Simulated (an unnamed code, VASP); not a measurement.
# Two plane-wave programs on CaF2

```xyz
3
Lattice="0.0000 2.7196 2.7196 2.7196 0.0000 2.7196 2.7196 2.7196 0.0000" Properties=species:S:1:pos:R:3 pbc="T T T"
Ca    0.0000    0.0000    0.0000
F     1.3598    1.3598    1.3598
F     4.0794    4.0794    4.0794
```

Alike in both runs: task single point; functional PBE-based global hybrid with a share of 0.5 of exact exchange; k mesh 4 × 4 × 4; no spin polarisation.

|  | VASP | unnamed code |
| --- | --- | --- |
| version | VASP 6.6.1 | unnamed code |
| potentials or method | VASP PAW PBE potentials, release 64 (Ca_sv, F) | plane waves |
| plane-wave cutoff (eV) | 520 | 420 |
| occupations | gaussian, width 0.01 eV | fixed |
| valence electrons in the cell | 24 | 24 |

```csv
,VASP,unnamed code,unnamed code less VASP
gap on the k mesh at the Fermi level (eV),13.13,13.15,+0.021
pressure (GPa),-0.5,-0.9,-0.46
```

VASP's potentials were made for PBE, not for PBE-based global hybrid. The unnamed code's warnings: stress exchange threshold loose, stress scf threshold loose.

The k mesh is coarse, so the values compare programs but aren't converged.

Run times:

|  | VASP | unnamed code |
| --- | --- | --- |
| wall time | not given | 3.4 s |
| run on | 1 core | 4 threads |
| processor | Intel Xeon Platinum 8259CL (Skylake/Cascade Lake) | Arm Neoverse V1 |
| launch command | `mpirun -np 1 vasp_std > vasp.out` | `dft run input.yaml --threads 4 --pin off --max-ram 3686MiB --backend cpu --events-out ev --progress --plain --runs-dir out` |

Each time is that of a single run on a shared host, so it is rough. A time includes anything else that the run computed. The unnamed code was a development build. These times show the scale of the cost.
